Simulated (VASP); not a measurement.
# CaAlBrCl3 (P4mm) in VASP: single point with PBE

Aim: the single point of CaAlBrCl3 with PBE.

Program: VASP 6.6.1. These are calculated values, not measurements. Logs are shortened: lines on timing, memory, paths and dates and some standing lists are left out, and cuts for length are marked.

### 1 The cell of the first run

It takes space group P4mm (No. 99, tetragonal). Conventional cell: a = 5.130 Å, b = 5.130 Å, c = 6.735 Å, α = 90.00°, β = 90.00°, γ = 90.00°. Within 3.3 Å of Ca (site symmetry 4mm) lie 5 Cl at 2.47 to 2.99 Å. Within 3.1 Å of Al (site symmetry 4mm) lie 1 Br at 2.37 Å and 4 Cl at 2.57 Å. Br (site symmetry 4mm) has 1 Al at 2.37 Å within 3.1 Å. Cl (site symmetry 2mm) has 2 Al at 2.57 Å and 2 Ca at 2.99 Å within 3.4 Å. Cl (site symmetry 4mm) has 1 Ca at 2.47 Å within 3.3 Å.

The cell was generated, and may not be a known phase.

### 2 Single point, PBE

The input, INCAR:

```
SYSTEM = CaAlBrCl3
  ALGO = Normal
  EDIFF = 1E-6
  ENCUT = 500
  GGA = PE
  GGA_COMPAT = .False.
  ISIF = 2
  ISMEAR = 0
  LASPH = .True.
  LCHARG = .False.
  LREAL = .False.
  LWAVE = .False.
  NBANDS = 30
  NELM = 120
  PREC = Accurate
  SIGMA = 0.2
```

The input, KPOINTS:

```
k-points
0
Gamma
  3 3 3
  0 0 0
```

The input, POSCAR:

```
CaAlBrCl3
1.0
    5.1301307653      0.0000000000      0.0000000000
    0.0000000000      5.1301307653      0.0000000000
    0.0000000000      0.0000000000      6.7351195192
Ca Al Br Cl
1 1 1 3
Direct
    0.5000000000      0.5000000000      0.7209572109
    0.0000000000      0.0000000000      0.5218119532
    0.0000000000      0.0000000000      0.8733966595
    0.5000000000      0.0000000000      0.4935436881
    0.0000000000      0.5000000000      0.4935436881
    0.5000000000      0.5000000000      0.0877238102
```

Potentials or basis: VASP PAW PBE potentials, release 64 (Ca_sv, Al, Br, Cl).

Started as:

```sh
> cat potpaw_PBE.64/Ca_sv/POTCAR potpaw_PBE.64/Al/POTCAR potpaw_PBE.64/Br/POTCAR potpaw_PBE.64/Cl/POTCAR > POTCAR
> mpirun -np 1 vasp_std > vasp.out
```

OUTCAR:

```text
SYSTEM = CaAlBrCl3
   EDIFF = 1E-6
   ENCUT = 500
   GGA = PE
   ISIF = 2
   ISMEAR = 0
   LASPH = .True.
   LREAL = .False.
   NELM = 120
   PREC = Accurate

 ion  position               nearest neighbor table
   1  0.500  0.500  0.721-   6 2.47
   2  0.000  0.000  0.522-   3 2.37   4 2.57   5 2.57   5 2.57   4 2.57
   3  0.000  0.000  0.873-   2 2.37
   4  0.500  0.000  0.494-   2 2.57   2 2.57
   5  0.000  0.500  0.494-   2 2.57   2 2.57
   6  0.500  0.500  0.088-   1 2.47

  LATTYP: Found a simple tetragonal cell.
 ALAT       =     5.1301307653
 C/A-ratio  =     1.3128553301

  Lattice vectors:

 A1 = (   5.1301307653,   0.0000000000,   0.0000000000)
 A2 = (   0.0000000000,   5.1301307653,   0.0000000000)
 A3 = (   0.0000000000,   0.0000000000,   6.7351195192)

Analysis of symmetry for initial positions (statically):
=====================================================================
 Subroutine PRICEL returns:
 Original cell was already a primitive cell.

 Routine SETGRP: Setting up the symmetry group for a
 simple tetragonal supercell.

 Subroutine GETGRP returns: Found  8 space group operations
 (whereof  8 operations were pure point group operations)
 out of a pool of 16 trial point group operations.

The static configuration has the point symmetry C_4v.

Analysis of symmetry for dynamics (positions and initial velocities):
=====================================================================
 Subroutine PRICEL returns:
 Original cell was already a primitive cell.

 Routine SETGRP: Setting up the symmetry group for a
 simple tetragonal supercell.

 Subroutine GETGRP returns: Found  8 space group operations
 (whereof  8 operations were pure point group operations)
 out of a pool of 16 trial point group operations.

The dynamic configuration has the point symmetry C_4v.

 Subroutine INISYM returns: Found  8 space group operations
 (whereof  8 operations are pure point group operations),
 and found     1 'primitive' translations

----------------------------------------------------------------------------------------

                                     Primitive cell

  volume of cell :     177.2565

  direct lattice vectors                    reciprocal lattice vectors
     5.130130765  0.000000000  0.000000000     0.194926805  0.000000000  0.000000000
     0.000000000  5.130130765  0.000000000     0.000000000  0.194926805  0.000000000
     0.000000000  0.000000000  6.735119519     0.000000000  0.000000000  0.148475465

  length of vectors
     5.130130765  5.130130765  6.735119519     0.194926805  0.194926805  0.148475465

  position of ions in fractional coordinates (direct lattice)
     0.500000000  0.500000000  0.720957211
     0.000000000  0.000000000  0.521811953
     0.000000000  0.000000000  0.873396660
     0.500000000  0.000000000  0.493543688
     0.000000000  0.500000000  0.493543688
     0.500000000  0.500000000  0.087723810

  ion indices of the primitive-cell ions
   primitive index   ion index
                 1           1
                 2           2
                 3           3
                 4           4
                 5           5
                 6           6

----------------------------------------------------------------------------------------

 KPOINTS: k-points

Automatic generation of k-mesh.
 Grid dimensions read from file:
 generate k-points for:    3    3    3

 Generating k-lattice:

  Cartesian coordinates                     Fractional coordinates (reciprocal lattice)
     0.064975602  0.000000000  0.000000000     0.333333333  0.000000000  0.000000000
     0.000000000  0.064975602  0.000000000     0.000000000  0.333333333  0.000000000
     0.000000000  0.000000000  0.049491822     0.000000000  0.000000000  0.333333333

  Length of vectors
     0.064975602  0.064975602  0.049491822

  Shift w.r.t. Gamma in fractional coordinates (k-lattice)
     0.000000000  0.000000000  0.000000000

 Subroutine IBZKPT returns following result:
 ===========================================

 Found      6 irreducible k-points:

 Following reciprocal coordinates:
            Coordinates               Weight
  0.000000  0.000000  0.000000      1.000000
  0.333333  0.000000  0.000000      4.000000
  0.333333  0.333333  0.000000      4.000000
  0.000000  0.000000  0.333333      2.000000
  0.333333  0.000000  0.333333      8.000000
  0.333333  0.333333  0.333333      8.000000
   k-points           NKPTS =      6   k-points in BZ     NKDIM =      6   number of bands    NBANDS=     30
   number of dos      NEDOS =    301   number of ions     NIONS =      6
   total plane-waves  NPLWV =  80000
   dimension x,y,z NGX =    40 NGY =   40 NGZ =   50
   dimension x,y,z NGXF=    80 NGYF=   80 NGZF=  100
   ions per type =               1   1   1   3
   NGX,Y,Z   is equivalent  to a cutoff of  12.96, 12.96, 12.34 a.u.
   NGXF,Y,Z  is equivalent  to a cutoff of  25.92, 25.92, 24.68 a.u.
 SYSTEM =  CaAlBrCl3
   PREC   = accura    normal or accurate (medium, high low for compatibility)
   ISTART =      0    job   : 0-new  1-cont  2-samecut
   ICHARG =      2    charge: 1-file 2-atom 10-const
   ISPIN  =      1    spin polarized calculation?
   LNONCOLLINEAR =      F non collinear calculations
   LSORBIT =      F    spin-orbit coupling
   LASPH  =      T    aspherical Exc in radial PAW
   ENCUT  =  500.0 eV  36.75 Ry    6.06 a.u.   9.35  9.35 12.28*2*pi/ulx,y,z
   NELM   =    120;   NELMIN=  2; NELMDL= -5     # of ELM steps
   EDIFF  = 0.1E-05   stopping-criterion for ELM
   LREAL  =      F    real-space projection
   EDIFFG = 0.1E-04   stopping-criterion for IOM
   NSW    =      0    number of steps for IOM
   IBRION =     -1    ionic relax: 0-MD 1-quasi-New 2-CG
   NFREE  =      0    steps in history (QN), initial steepest desc. (CG)
   ISIF   =      2    stress and relaxation
   ISYM   =      2    0-nonsym 1-usesym 2-fastsym
   POTIM  = 0.5000    time-step for ionic-motion
   TEBEG  =    0.0;   TEEND  =   0.0 temperature during run
   PSTRESS=    0.0 pullay stress
   NELECT =      41.0000    total number of electrons
   NUPDOWN=      -1.0000    fix difference up-down
   EMIN   =  10.00;   EMAX   =-10.00  energy-range for DOS
   EFERMI =   0.00;   METHOD = LEGACY
   ISMEAR =     0;   SIGMA  =   0.20  broadening in eV -4-tet -1-fermi 0-gaus
   EFERMI_NEDOS =   21; number of points for ismear=-14 and -15
   IALGO  =     38    algorithm
   IMIX   =      4    mixing-type and parameters
     AMIX     =   0.40;   BMIX     =  1.00
     AMIX_MAG =   1.60;   BMIX_MAG =  1.00
  volume/ion in A,a.u.               =      29.54       199.36
  Fermi-wavevector in a.u.,A,eV,Ry     =   1.004929  1.899040 13.740284  1.009882
  Thomas-Fermi vector in A             =   2.137576
   LORBIT       =      0    0 simple, 1 ext, 2 COOP (PROOUT), +10 PAW based schemes
   GGA     = PE    functional components
   LHFCALC =     F    Hartree Fock is set to
   AEXX    =    0.0000 exact exchange contribution
   IVDW    =     0    specifies the selected vdW correction
   LEPSILON=     F    determine dielectric tensor
   LRPA    =     F    only Hartree local field effects (RPA)
 non-spin polarized calculation
 Gauss-broadening in eV      SIGMA  =   0.20
  energy-cutoff  :      500.00
  volume of cell :      177.26
 maximum number of plane-waves:      4541
 NGX is ok and might be reduce to    40

 number of electron      41.0000011 magnetization

 Free energy of the ion-electron system (eV)
  ---------------------------------------------------
  ext. energy  EPLUGINS =         0.00000000
  ---------------------------------------------------
  free energy    TOTEN  =       -21.09002294 eV

  energy without entropy =      -21.06596913  energy(sigma->0) =      -21.07799604

 E-fermi :   2.0945     XC(G=0):  -7.8192

 val. band max:        1.9686901186   @ k =   0.3333   0.0000   0.3333
 cond. band min:       2.4523299707   @ k =   0.3333   0.3333   0.0000
 fundamental gap:      0.4836398520
 Fermi energy:         2.0944673143

 k-point     1 :       0.0000    0.0000    0.0000
  band No.  band energies     occupation
      1     -39.6673      2.00000
      2     -20.7099      2.00000
      3     -20.7099      2.00000
      4     -20.6157      2.00000
      5     -14.8060      2.00000
      6     -14.2287      2.00000
[... 22 lines left out ...]
     29       7.3344      0.00000
     30       7.6512      0.00000

 k-point     2 :       0.3333    0.0000    0.0000
  band No.  band energies     occupation
      1     -39.6672      2.00000
      2     -20.7190      2.00000
      3     -20.7095      2.00000
      4     -20.6135      2.00000
      5     -14.6470      2.00000
      6     -14.3532      2.00000
[... 22 lines left out ...]
     29       6.9802      0.00000
     30       7.4713      0.00000

 k-point     3 :       0.3333    0.3333    0.0000
  band No.  band energies     occupation
      1     -39.6671      2.00000
      2     -20.7186      2.00000
      3     -20.7183      2.00000
      4     -20.6114      2.00000
      5     -14.5443      2.00000
      6     -14.3949      2.00000
[... 22 lines left out ...]
     29       6.9806      0.00000
     30       7.2642      0.00000

 k-point     4 :       0.0000    0.0000    0.3333
  band No.  band energies     occupation
      1     -39.6673      2.00000
      2     -20.7099      2.00000
      3     -20.7099      2.00000
      4     -20.6162      2.00000
      5     -14.8000      2.00000
      6     -14.2287      2.00000
[... 22 lines left out ...]
     29       7.6281      0.00000
     30       7.6281      0.00000

 k-point     5 :       0.3333    0.0000    0.3333
  band No.  band energies     occupation
      1     -39.6672      2.00000
      2     -20.7190      2.00000
      3     -20.7095      2.00000
      4     -20.6140      2.00000
      5     -14.6432      2.00000
      6     -14.3527      2.00000
[... 22 lines left out ...]
     29       6.6590      0.00000
     30       7.7235      0.00000

 k-point     6 :       0.3333    0.3333    0.3333
  band No.  band energies     occupation
      1     -39.6671      2.00000
      2     -20.7185      2.00000
      3     -20.7182      2.00000
      4     -20.6118      2.00000
      5     -14.5424      2.00000
      6     -14.3948      2.00000
[... 22 lines left out ...]
     29       6.5614      0.00000
     30       7.4325      0.00000

------------------------ aborting loop because EDIFF is reached ----------------------------------------

  FORCE on cell =-STRESS in cart. coord.  units (eV):
  Direction    XX          YY          ZZ          XY          YZ          ZX
  --------------------------------------------------------------------------------------
  -------------------------------------------------------------------------------------
  Total        0.0187090      0.0187090     -0.1648057      0.0000000      0.0000000      0.0000000
  in kB        0.1691064      0.1691064     -1.4896380      0.0000000      0.0000000      0.0000000
  external PRESSURE =      -0.3838084 kB  Pullay stress =       0.0000000 kB

 VOLUME and BASIS-vectors are now :
 -----------------------------------------------------------------------------
  energy-cutoff  :      500.00
  volume of cell :      177.26
      direct lattice vectors                 reciprocal lattice vectors
     5.130130765  0.000000000  0.000000000     0.194926805  0.000000000  0.000000000
     0.000000000  5.130130765  0.000000000     0.000000000  0.194926805  0.000000000
     0.000000000  0.000000000  6.735119519     0.000000000  0.000000000  0.148475465

 POSITION                                       TOTAL-FORCE (eV/Angst)
 -----------------------------------------------------------------------------------
      2.56507      2.56507      4.85573         0.000000      0.000000      0.026466
      0.00000      0.00000      3.51447        -0.000000     -0.000000     -0.040365
      0.00000      0.00000      5.88243        -0.000000     -0.000000      0.048861
      2.56507      0.00000      3.32408        -0.000000     -0.000000     -0.002302
      0.00000      2.56507      3.32408        -0.000000     -0.000000     -0.002302
      2.56507      2.56507      0.59083        -0.000000      0.000000     -0.030358
 -----------------------------------------------------------------------------------
    total drift:                                0.000000      0.000000     -0.000618

  FREE ENERGIE OF THE ION-ELECTRON SYSTEM (eV)
  ---------------------------------------------------
  free  energy   TOTEN  =       -21.0900229416 eV

  energy  without entropy=      -21.0659691331  energy(sigma->0) =      -21.07799604
```

Wall time 37 s (1 thread of Intel Xeon 8481C, shared host); peak memory 0.28 GiB.

What came out:

| Property | Result |
| --- | --- |
| Free energy | -21.0900 eV |
| Pressure | 0.0 GPa |
| Largest force | 0.049 eV/Å |
| Band gap on the k mesh | zero (an odd number of electrons rules out a gap without spin polarisation) |

Forces on the atoms (eV/Å):
```
Ca   0.000  0.000  0.026
Al   0.000  0.000 -0.040
Br   0.000  0.000  0.049
Cl   0.000  0.000 -0.002
Cl   0.000  0.000 -0.002
Cl   0.000  0.000 -0.030
```

Stress tensor (GPa, compression positive):
```
 0.02  0.00  0.00
 0.00  0.02  0.00
 0.00  0.00 -0.15
```

Levels at points of the mesh, in eV from the Fermi level:
```csv
k point,band 17,band 18,band 19,band 20,band 21,band 22,band 23,band 24,band 25,band 26
"(0.00, 0.00, 0.00)",-3.14,-2.59,-1.89,-1.89,-1.50,2.34,2.61,3.19,3.25,4.09
```

Caveat: the k points lie up to 0.41 Å⁻¹ apart, too coarse for converged energies and pressures of a metal; an odd number of electrons without spin polarisation forces a metal; a magnetic or distorted state may lie lower.

The gap in the log of VASP goes by the Fermi energy; the results here count the filled bands.